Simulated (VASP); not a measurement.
## Hf2O3 (fluorite cell with oxygen removed): single point with PBE

The system is Hf2O3 (fluorite cell with oxygen removed).

```
Hf O
1.0
     5.08000    0.00000    0.00000
     0.00000    5.08000    0.00000
     0.00000    0.00000    5.08000
Hf O
4 6
Cartesian
  0.0507 -0.0140 0.0010
  0.0122 2.5163 2.5401
  2.5400 -0.0526 2.5705
  2.5580 2.5212 -0.0051
  1.2852 1.2622 3.8027
  1.2264 3.8266 1.2737
  3.8182 1.2242 1.3195
  3.8146 1.2584 3.8709
  3.8086 3.7665 1.2578
  3.7414 3.8415 3.7975
```

| Item | Value |
| --- | --- |
| Program | VASP 6.6.1 |
| Task | single point |
| Functional | PBE |
| Potentials or basis | VASP PAW PBE potentials, release 64 (Hf_pv, O) |
| Cutoff | 520 eV |
| k mesh | 6 × 6 × 6 |
| Occupations | gaussian, width 0.05 eV |
| Spin | no spin polarisation |
| Dipole correction | no |
| Further INCAR settings | ALGO = Normal; EDIFF = 1e-07; NBANDS = 49 |

```
Pressure               : -6.3 GPa
Largest force          : 0.784 eV/Å
Band gap on the k mesh : zero (band 38 reaches 6.24 eV, above the bottom of band 39 at 6.07 eV)
```

Forces on the atoms (eV/Å):
```
Hf  -0.737  0.169  0.206
Hf  -0.569 -0.093 -0.225
Hf   0.473  0.350 -0.314
Hf   0.463 -0.092  0.265
O   -0.073 -0.200 -0.160
O    0.516 -0.015  0.292
O   -0.191  0.025  0.101
O    0.128  0.438 -0.195
O   -0.210 -0.092 -0.034
O    0.200 -0.489  0.063
```

Stress tensor (GPa, compression positive):
```
-6.41 -0.45  0.69
-0.45 -6.21 -0.30
 0.69 -0.30 -6.20
```

Levels at points of the mesh, in eV from the Fermi level:
```
           k point  band 36  band 37  band 38  band 39  band 40  band 41
(0.00, 0.00, 0.00)    -3.39    -2.36    -1.50     0.52     0.60     0.74
(0.50, 0.00, 0.00)    -3.56    -1.55    -0.59    -0.12     0.86     1.07
(0.00, 0.50, 0.00)    -3.41    -1.11    -0.96     0.80     0.83     0.98
(0.00, 0.00, 0.50)    -3.41    -1.09    -0.98     0.79     0.87     0.96
(0.50, 0.50, 0.00)    -3.66    -0.44    -0.33     0.87     0.93     1.04
(0.00, 0.50, 0.50)    -3.91    -0.61    -0.27     0.59     0.62     1.17
(0.50, 0.00, 0.50)    -3.65    -0.45    -0.32     0.82     0.94     1.04
(0.50, 0.50, 0.50)    -4.82    -0.21     0.05     1.35     1.38     1.55
```

It took 12 min on 1 thread of Intel(R) Xeon(R) 6975P-C (Granite Rapids), with other jobs on the host, peak memory 0.6 GiB.

Caveat: spin-orbit coupling is left out, which moves the levels of the heavy elements.
